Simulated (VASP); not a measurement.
Here is a VASP 6.6.1 calculation.

INCAR

```
SYSTEM = HC20
  PREC = Accurate
  ENCUT = 520
  EDIFF = 1E-6
  ISMEAR = 0
  SIGMA = 0.1
  LREAL = Auto
  LASPH = .TRUE.
  NELM = 60
  ALGO = Normal
  ISIF = 2
  LWAVE = .FALSE.
  LCHARG = .FALSE.
  LDIPOL = .TRUE.
  IDIPOL = 3
  DIPOL = 0.5 0.5 0.303
  GGA = PE
  IVDW = 12
  NBANDS = 56
```

Contents of KPOINTS:

```
regular mesh
0
G
  6 4 1
  0 0 0
```

Contents of POSCAR:

```
HC20
1.0
    4.9292027291      0.0000000000      0.0000000000
    0.0000000000      6.8054113579      0.0000000000
    0.0000000000      0.0000000000     22.2346643469
C H
20 1
Direct
    0.3122885183      0.2500141188      0.1798992752
    0.8122885183      0.2500141188      0.1798992752
    0.0622635010      0.2500141188      0.2119095571
    0.5622635010      0.2500141188      0.2119095571
    0.1871989222      0.7499858812      0.2279080302
    0.6871989222      0.7499858812      0.2279080302
    0.4371739048      0.7499858812      0.2599183120
    0.9371739048      0.7499858812      0.2599183120
    0.0621093260      0.2500141188      0.2759167852
    0.5621093260      0.2500141188      0.2759167852
    0.3120409925      0.2500133946      0.3071026518
    0.8120409925      0.2500133946      0.3071026518
    0.4371093881      0.7499905632      0.3309339292
    0.9371093881      0.7499905632      0.3309339292
    0.1866551682      0.7499900467      0.3565506911
    0.6866551682      0.7499900467      0.3565506911
    0.3119519864      0.2500147752      0.3740490919
    0.8119519864      0.2500147752      0.3740490919
    0.0621664184      0.2500173699      0.4018349100
    0.5621664184      0.2500173699      0.4018349100
    0.1454997517      0.2500173699      0.5142719570
```

Potentials or basis: VASP PAW PBE potentials, release 64 (C, H).

Launch:

```sh
$ cat potpaw_PBE.64/C/POTCAR potpaw_PBE.64/H/POTCAR > POTCAR
$ mpirun -np 1 vasp_std > vasp.out
```

Question: What does it give for the band gap on the k mesh?

Answer: Zero (an odd number of electrons rules out a gap without spin polarisation).

Question: What does it give for the largest force?

Answer: 3.814 eV/Å.

Question: Estimate the dispersion energy per atom.

Answer: -0.104 eV.

Forces in eV/Å, atoms in the order of the input:
```
C    0.113  0.000  2.130
C   -0.198  0.000  2.064
C    0.037  0.000 -3.814
C    0.043  0.000 -3.097
C    0.071  0.000  3.203
C    0.077  0.000  3.209
C   -0.084  0.000 -3.201
C   -0.067  0.000 -3.203
C    0.014  0.000  1.332
C   -0.009  0.000  1.112
C    0.052  0.000  0.452
C   -0.021  0.000  0.338
C    0.007  0.000  0.020
C    0.017  0.000  0.026
C   -0.015  0.000 -0.013
C   -0.015  0.000  0.012
C    0.319  0.000 -0.623
C   -0.327  0.000 -0.489
C    0.333  0.000  1.946
C   -0.059  0.000  0.533
H   -0.287  0.000 -1.937
```

Caveat: an odd number of electrons without spin polarisation forces a metal; a magnetic or distorted state may lie lower.

Cost: the PBE+D3(BJ) single point behind this (21 atoms in its input) needed 21 min on one MPI rank of Intel Xeon Platinum 8375C (Ice Lake). The host was shared, so the time is rough.
